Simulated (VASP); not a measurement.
Write the native input for VASP 6.6.1 that does the following.

```yaml
Task: single point
Functional: LDA
Potentials_or_basis: VASP PAW LDA potentials, release 64 (Li_sv, Ga_d)
Cutoff: 520 eV
k_mesh: 6 × 6 × 5
Occupations: fermi-dirac, width 0.1 eV
Spin: no spin polarisation
Dipole_correction: no
Further_INCAR_settings: ALGO = Normal; EDIFF = 1e-06; NBANDS = 28
```

The structure of Li2Ga lies in POSCAR:

```
Li2Ga
1.0
    2.2810000000     -4.7710000000      0.0000000000
    2.2810000000      4.7710000000      0.0000000000
    0.0000000000      0.0000000000      4.3640000000
Li Ga
4 2
Direct
    0.5880000000      0.4120000000      0.2500000000
    0.4120000000      0.5880000000      0.7500000000
    0.2430000000      0.7570000000      0.2500000000
    0.7570000000      0.2430000000      0.7500000000
    0.9237000000      0.0763000000      0.2500000000
    0.0763000000      0.9237000000      0.7500000000
```

These files were run (other wordings do the same):

INCAR

```
PREC = Accurate ; ENCUT = 520
EDIFF = 1E-6 ; ISMEAR = -1
SIGMA = 0.1 ; LREAL = False
LASPH = True ; NELM = 100
ALGO = Normal ; ISIF = 2
LWAVE = False ; LCHARG = False
NBANDS = 28
```

KPOINTS

```
regular mesh
0
Gamma
  6 6 5
```

Potentials or basis: VASP PAW LDA potentials, release 64 (Li_sv, Ga_d).

The run is started by

```bash
$ cat potpaw_LDA.64/Li_sv/POTCAR potpaw_LDA.64/Ga_d/POTCAR > POTCAR
$ mpirun -np 1 vasp_std > vasp.out
```

It gave:

The largest force is 0.104 eV/Å and the band gap on the k mesh is zero (bands 19 and 20 overlap by 2.45 eV).

Run time: 56 s on 1 thread of Intel Xeon 8481C, with other jobs on the host, peak memory 0.23 GiB.
